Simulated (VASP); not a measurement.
# MgO (P6_3/mmc) in VASP: a series of runs

MgO is run at these levels: PBEsol; tasks: vibrations by perturbation theory, elastic constants.

Everything below comes from runs of VASP 6.6.1. Logs are shortened: lines on timing, memory, paths and dates and some standing lists are left out, and cuts for length are marked.

## 1. The cell of the first run

The structure is hexagonal, space group P6_3/mmc (No. 194). Conventional cell: a = 3.435 Å, b = 3.435 Å, c = 4.133 Å, α = 90.00°, β = 90.00°, γ = 120.00°. Within 2.6 Å of Mg (site symmetry -6m2) lie 5 O at 1.98 to 2.07 Å. Within 2.6 Å of O (site symmetry -6m2) lie 5 Mg at 1.98 to 2.07 Å.

## 2. Vibrations by perturbation theory, PBEsol

The input, INCAR:

```
  ALGO = Normal
  EDIFF = 1E-8
  ENCUT = 520
  GGA = PS
  IBRION = 8
  ISIF = 2
  ISMEAR = 0
  LASPH = True
  LCHARG = False
  LEPSILON = True
  LREAL = False
  LWAVE = False
  NELM = 100
  NSW = 1
  PREC = Accurate
  SIGMA = 0.01
```

The input, KPOINTS:

```
k-points
0
Gamma
  12 12 6
```

The input, POSCAR:

```
MgO
1.0
    3.4353081984      0.0000000000      0.0000000000
   -1.7176540992      2.9750641697      0.0000000000
    0.0000000000      0.0000000000      4.1325902751
Mg O
2 2
Direct
    0.6666666667      0.3333333333      0.7500000000
    0.3333333333      0.6666666667      0.2500000000
    0.6666666667      0.3333333333      0.2500000000
    0.3333333333      0.6666666667      0.7500000000
```

Potentials or basis: VASP PAW PBE potentials, release 64 (Mg, O).

On the command line:

```console
> cat potpaw_PBE.64/Mg/POTCAR potpaw_PBE.64/O/POTCAR > POTCAR
> mpirun -np 1 vasp_std > vasp.out
```

OUTCAR:

```text
EDIFF = 1E-8
   ENCUT = 520
   GGA = PS
   IBRION = 8
   ISIF = 2
   ISMEAR = 0
   LASPH = True
   LEPSILON = True
   LREAL = False
   NELM = 100
   NSW = 1
   PREC = Accurate

 ion  position               nearest neighbor table
   1  0.667  0.333  0.750-   4 1.98   4 1.98   4 1.98   3 2.07   3 2.07   2 2.86   2 2.86   2 2.86
                             2 2.86   2 2.86   2 2.86
   2  0.333  0.667  0.250-   3 1.98   3 1.98   3 1.98   4 2.07   4 2.07   1 2.86   1 2.86   1 2.86
                             1 2.86   1 2.86   1 2.86
   3  0.667  0.333  0.250-   2 1.98   2 1.98   2 1.98   1 2.07   1 2.07
   4  0.333  0.667  0.750-   1 1.98   1 1.98   1 1.98   2 2.07   2 2.07

  LATTYP: Found a hexagonal cell.
 ALAT       =     3.4353081984
 C/A-ratio  =     1.2029751150

  Lattice vectors:

 A1 = (   3.4353081984,   0.0000000000,   0.0000000000)
 A2 = (  -1.7176540992,   2.9750641697,   0.0000000000)
 A3 = (   0.0000000000,   0.0000000000,   4.1325902751)

Analysis of symmetry for initial positions (statically):
=====================================================================
 Subroutine PRICEL returns:
 Original cell was already a primitive cell.

 Routine SETGRP: Setting up the symmetry group for a
 hexagonal supercell.

 Subroutine GETGRP returns: Found 24 space group operations
 (whereof 12 operations were pure point group operations)
 out of a pool of 24 trial point group operations.

The static configuration has the point symmetry D_3d.
 The point group associated with its full space group is D_6h.

Analysis of symmetry for dynamics (positions and initial velocities):
=====================================================================
 Subroutine PRICEL returns:
 Original cell was already a primitive cell.

 Routine SETGRP: Setting up the symmetry group for a
 hexagonal supercell.

 Subroutine GETGRP returns: Found 24 space group operations
 (whereof 12 operations were pure point group operations)
 out of a pool of 24 trial point group operations.

The dynamic configuration has the point symmetry D_3d.
 The point group associated with its full space group is D_6h.

 Subroutine INISYM returns: Found 24 space group operations
 (whereof 12 operations are pure point group operations),
 and found     1 'primitive' translations

----------------------------------------------------------------------------------------

                                     Primitive cell

  volume of cell :      42.2362

  direct lattice vectors                    reciprocal lattice vectors
     3.435308198  0.000000000  0.000000000     0.291094697  0.168063602  0.000000000
    -1.717654099  2.975064170  0.000000000     0.000000000  0.336127204  0.000000000
     0.000000000  0.000000000  4.132590275     0.000000000  0.000000000  0.241978985

  length of vectors
     3.435308198  3.435308198  4.132590275     0.336127204  0.336127204  0.241978985

  position of ions in fractional coordinates (direct lattice)
     0.666666667  0.333333333  0.750000000
     0.333333333  0.666666667  0.250000000
     0.666666667  0.333333333  0.250000000
     0.333333333  0.666666667  0.750000000

  ion indices of the primitive-cell ions
   primitive index   ion index
                 1           1
                 2           2
                 3           3
                 4           4

----------------------------------------------------------------------------------------

 KPOINTS: k-points

Automatic generation of k-mesh.
 Grid dimensions read from file:
 generate k-points for:   12   12    6

 Generating k-lattice:

  Cartesian coordinates                     Fractional coordinates (reciprocal lattice)
     0.024257891  0.014005300  0.000000000     0.083333333 -0.000000000  0.000000000
     0.000000000  0.028010600  0.000000000     0.000000000  0.083333333  0.000000000
     0.000000000  0.000000000  0.040329831     0.000000000  0.000000000  0.166666667

[... 513 lines left out ...]

------------------------ aborting loop because EDIFF is reached ----------------------------------------

--------------------------------------- Ionic step        2  -------------------------------------------

------------------------ aborting loop because EDIFF is reached ----------------------------------------

--------------------------------------- Ionic step        3  -------------------------------------------

------------------------ aborting loop because EDIFF is reached ----------------------------------------

 PIEZOELECTRIC TENSOR FIELD DIRECTION 3  (e Angst)
 -----------------------------------------------------------------------------
     0.00024 -0.00000  0.00000           (  0.00000 -0.00000  0.00000)
     0.00000  0.00024  0.00000           (  0.00000  0.00000  0.00000)
     0.00000 -0.00000 -0.00049           (  0.00000  0.00000 -0.00002)

 PIEZOELECTRIC TENSOR FIELD DIRECTION 3  (C/m^2)
 -----------------------------------------------------------------------------
     0.00009 -0.00000  0.00000
     0.00000  0.00009  0.00000
     0.00000 -0.00000 -0.00019

[... ionic steps 4 to 9 ...]

--------------------------------------- Ionic step       10  -------------------------------------------

------------------------ aborting loop because EDIFF is reached ----------------------------------------

[... ionic steps 11 to 11 ...]

--------------------------------------- Ionic step       12  -------------------------------------------

 Free energy of the ion-electron system (eV)
  ---------------------------------------------------
  ---------------------------------------------------
  free energy    TOTEN  =        -0.37320945 eV

  energy without entropy =       -0.37320945

------------------------ aborting loop because EDIFF is reached ----------------------------------------

 INTERNAL STRAIN TENSOR  FOR ION    3  DIRECTION 3   (eV/Angst):
 -----------------------------------------------------------------------------
    -0.00033 -0.00000  0.00000
    -0.00000 -0.00033  0.00000
     0.00000 -0.00000  0.00510

 MACROSCOPIC STATIC DIELECTRIC TENSOR (including local field effects in DFT)
 ------------------------------------------------------
           2.959652    -0.000000     0.000000
           0.000000     2.959652     0.000000
           0.000000    -0.000000     2.960971
 ------------------------------------------------------

 PIEZOELECTRIC TENSOR (including local field effects)  for field in x, y, z        (e  Angst)
          XX          YY          ZZ          XY          YZ          ZX
  --------------------------------------------------------------------------------
  x     0.00000     0.00000     0.00000     0.00000     0.00000     0.00000
  y     0.00000     0.00000     0.00000     0.00000     0.00000     0.00000
  z     0.00000     0.00000     0.00000     0.00000     0.00000     0.00000

 PIEZOELECTRIC TENSOR (including local field effects)  for field in x, y, z        (C/m^2)
          XX          YY          ZZ          XY          YZ          ZX
  --------------------------------------------------------------------------------
  x     0.00000     0.00000     0.00000     0.00000     0.00000     0.00000
  y     0.00000     0.00000     0.00000     0.00000     0.00000     0.00000
  z     0.00000     0.00000     0.00000     0.00000     0.00000     0.00000

 BORN EFFECTIVE CHARGES (including local field effects) (in |e|, cummulative output)
 ---------------------------------------------------------------------------------
 ion    1
    1     1.75600     0.00000     0.00000
    2     0.00000     1.75600     0.00000
    3    -0.00000     0.00000     1.97921
 ion    2
    1     1.75600     0.00000     0.00000
    2     0.00000     1.75600     0.00000
    3     0.00000    -0.00000     1.97921
 ion    3
    1    -1.75600     0.00000     0.00000
    2     0.00000    -1.75600     0.00000
    3     0.00000     0.00000    -1.97921
 ion    4
    1    -1.75600     0.00000     0.00000
    2     0.00000    -1.75600     0.00000
    3    -0.00000     0.00000    -1.97921

 INTERNAL STRAIN TENSOR FOR ION    4 for displacements in x,y,z  (eV/Angst):
          X           Y           Z          XY          YZ          ZX
  --------------------------------------------------------------------------------
  x     0.00000     0.00000     0.00000   -10.74154     0.00000     0.00000
  y   -10.74154    10.74154    -0.00000     0.00000     0.00000     0.00000
  z    -0.00000     0.00000    -0.00000     0.00000    -0.00000     0.00000

 SECOND DERIVATIVES (NOT SYMMETRIZED)
 ------------------------------------
               1X          1Y          1Z          2X          2Y          2Z          3X          3Y          3Z          4X          4Y          4Z
  1X   -11.804512    0.000000    0.000000    1.545614    0.000000    0.000000    1.607072    0.000000    0.000000    8.651826    0.000000    0.000000
  1Y     0.000000  -11.804512    0.000000    0.000000    1.545614    0.000000    0.000000    1.607072    0.000000    0.000000    8.651826    0.000000
  1Z     0.000000    0.000000  -11.593930    0.000000    0.000000    5.440166    0.000000    0.000000    4.166852    0.000000    0.000000    1.986912
  2X     1.545614    0.000000    0.000000  -11.804512    0.000000    0.000000    8.651826    0.000000    0.000000    1.607072    0.000000    0.000000
  2Y     0.000000    1.545614    0.000000    0.000000  -11.804512    0.000000    0.000000    8.651826    0.000000    0.000000    1.607072    0.000000
  2Z     0.000000    0.000000    5.440166    0.000000    0.000000  -11.593930    0.000000    0.000000    1.986912    0.000000    0.000000    4.166852
  3X     1.608249    0.000000    0.000000    8.653275   -0.000000    0.000000  -12.189203    0.000000    0.000000    1.927680    0.000000    0.000000
  3Y     0.000000    1.608249    0.000000    0.000000    8.653275    0.000000   -0.000000  -12.189203    0.000000    0.000000    1.927680    0.000000
  3Z     0.000000    0.000000    4.163925    0.000000    0.000000    2.003786    0.000000    0.000000  -12.494213    0.000000    0.000000    6.326502
  4X     8.653275   -0.000000    0.000000    1.608249    0.000000    0.000000    1.927680    0.000000    0.000000  -12.189203    0.000000    0.000000
  4Y     0.000000    8.653275    0.000000    0.000000    1.608249    0.000000    0.000000    1.927680    0.000000   -0.000000  -12.189203    0.000000
  4Z     0.000000    0.000000    2.003786    0.000000    0.000000    4.163925    0.000000    0.000000    6.326502    0.000000    0.000000  -12.494213

 Eigenvectors and eigenvalues of the dynamical matrix
 ----------------------------------------------------

   1 f  =   17.129197 THz   107.625921 2PiTHz  571.368523 cm-1    70.840636 meV
             X         Y         Z           dx          dy          dz
      1.717654  0.991688  3.099443    -0.000000    0.000000    0.152078
     -0.000000  1.983376  1.033148     0.000000   -0.000000   -0.152078
      1.717654  0.991688  1.033148    -0.000000    0.000000   -0.690559
     -0.000000  1.983376  3.099443     0.000000   -0.000000    0.690559
[... 71 lines left out ...]
  12 f/i=    0.006918 THz     0.043466 2PiTHz    0.230755 cm-1     0.028610 meV
             X         Y         Z           dx          dy          dz
      1.717654  0.991688  3.099443    -0.000000   -0.000000    0.549349
     -0.000000  1.983376  1.033148    -0.000000   -0.000000    0.549349
      1.717654  0.991688  1.033148    -0.000000   -0.000000    0.445214
     -0.000000  1.983376  3.099443    -0.000000   -0.000000    0.445214

--------------------------------------------------------------------------------------------------------

 MACROSCOPIC STATIC DIELECTRIC TENSOR IONIC CONTRIBUTION
 ------------------------------------------------------
           2.575168    -0.000000    -0.000000
          -0.000000     2.575168    -0.000000
          -0.000000    -0.000000     5.448293
 ------------------------------------------------------

 ELASTIC MODULI CONTR FROM IONIC RELAXATION (kBar)
 Direction    XX          YY          ZZ          XY          YZ          ZX
 --------------------------------------------------------------------------------
 XX        -753.4024    753.4024     -0.0000      0.0000     -0.0000      0.0000
 YY         753.4024   -753.4024      0.0000     -0.0000      0.0000      0.0000
 ZZ          -0.0000      0.0000     -0.0000      0.0000     -0.0000      0.0000
 XY           0.0000     -0.0000      0.0000   -753.4024     -0.0000      0.0000
 YZ          -0.0000      0.0000     -0.0000     -0.0000     -0.0000      0.0000
 ZX           0.0000      0.0000      0.0000      0.0000      0.0000      0.0000
 --------------------------------------------------------------------------------

 PIEZOELECTRIC TENSOR IONIC CONTR  for field in x, y, z        (C/m^2)
          XX          YY          ZZ          XY          YZ          ZX
  --------------------------------------------------------------------------------
  x    -0.00000     0.00000     0.00000    -0.00000    -0.00000     0.00000
  y    -0.00000     0.00000     0.00000    -0.00000     0.00000     0.00000
  z    -0.00000     0.00000    -0.00000    -0.00000     0.00000     0.00000
```

Wall time 23 min (1 thread of Intel Xeon 8259CL, shared host); peak memory 0.5 GiB.

What came out:

| Property | Result |
| --- | --- |
| Electronic dielectric tensor (diagonal) | 2.96 |
| Born charges (mean of the diagonal) | Mg +1.83; O -1.83 e |
| Highest phonon frequency at Γ, LO-TO splitting left out | 571 cm⁻¹ |

Phonon frequencies in cm⁻¹ (negative: imaginary):
| q point | frequencies |
| --- | --- |
| (0.000, 0.000, 0.000) | 0 0 0 296 296 417 429 538 538 549 549 571 |

Electronic dielectric tensor:
```
2.96 0.00 0.00
0.00 2.96 0.00
0.00 0.00 2.96
```

Born effective charge tensors (e):
atom 1, Mg
```
1.76 0.00 0.00
0.00 1.76 0.00
0.00 0.00 1.98
```
atom 2, Mg
```
1.76 0.00 0.00
0.00 1.76 0.00
0.00 0.00 1.98
```
atom 3, O
```
-1.76  0.00  0.00
 0.00 -1.76  0.00
 0.00  0.00 -1.98
```
atom 4, O
```
-1.76  0.00  0.00
 0.00 -1.76  0.00
 0.00  0.00 -1.98
```

Caveat: the cell stands under pressure or tension, which shifts response properties; the PAW data sets were made with another functional, which shifts forces and pressure a little.

## 3. Elastic constants, PBEsol

This run uses another cell than the first one, of 9.93 Å³/atom.

The input, INCAR:

```
SYSTEM = MgO
ALGO = Normal
EDIFF = 1E-8
ENCUT = 600
GGA = PS
IBRION = 6
ISIF = 3
ISMEAR = 0
LASPH = .True.
LCHARG = .False.
LREAL = .False.
LWAVE = .False.
NBANDS = 16
NELM = 60
NFREE = 2
NSW = 1
POTIM = 0.015
PREC = Accurate
SIGMA = 0.01
```

The input, KPOINTS:

```
k-points
0
Gamma
  12 12 6
  0 0 0
```

The input, POSCAR:

```
MgO
1.0
    3.3629913130      0.0000000000      0.0000000000
   -1.6814956565      2.9124359098      0.0000000000
    0.0000000000      0.0000000000      4.0540516517
Mg O
2 2
Direct
    0.6666666667      0.3333333333      0.7500000000
    0.3333333333      0.6666666667      0.2500000000
    0.6666666667      0.3333333333      0.2500000000
    0.3333333333      0.6666666667      0.7500000000
```

Potentials or basis: VASP PAW PBE potentials, release 64 (Mg, O).

On the command line:

```console
> cat potpaw_PBE.64/Mg/POTCAR potpaw_PBE.64/O/POTCAR > POTCAR
> mpirun -np 1 vasp_std > vasp.out
```

Run time: 11 min. Hardware: 1 thread of Intel Xeon 6975P-C (Granite Rapids), shared host; peak memory 0.49 GiB.

Results (log left out):

| Quantity | Value |
| --- | --- |
| Voigt bulk modulus | 202 GPa |
| Highest phonon frequency at Γ, LO-TO splitting left out | 625 cm⁻¹ |

Phonon frequencies in cm⁻¹ (negative: imaginary):
```tsv
q point	frequencies
(0.000, 0.000, 0.000)	0 0 0 303 303 450 472 597 597 613 613 625
```

Elastic tensor in Voigt notation (GPa, in the Cartesian axes of the cell as first typed):
```
258 237 103   0   0   0
237 258 103   0   0   0
103 103 418   0   0   0
  0   0   0 125   0   0
  0   0   0   0 125   0
  0   0   0   0   0  10
```

Clamped-ion elastic tensor (GPa):
```
366 130 103   0   0   0
130 366 103   0   0   0
103 103 418   0   0   0
  0   0   0 125   0   0
  0   0   0   0 125   0
  0   0   0   0   0 118
```

On the elastic constants: the cell is under a pressure of 17.7 GPa, the mean of the first three numbers on the first "in kB" line of OUTCAR. By convention, VASP's IBRION = 6 tables give the curvature of the energy in logarithmic strain, while the moduli and stability follow from the slopes of stress against strain. In a stressed cell the two differ by the pressure in the nine constants of the upper-left block (C11, C12, …, C33). So 17.7 GPa was added to those nine, and the others, such as C44, are unchanged. That makes C11 258 GPa in place of 241, and the Voigt bulk modulus 202 GPa in place of 185.

Caveat: the cell is under stress, which shifts elastic constants; the PAW data sets were made with another functional, which shifts forces and pressure a little.
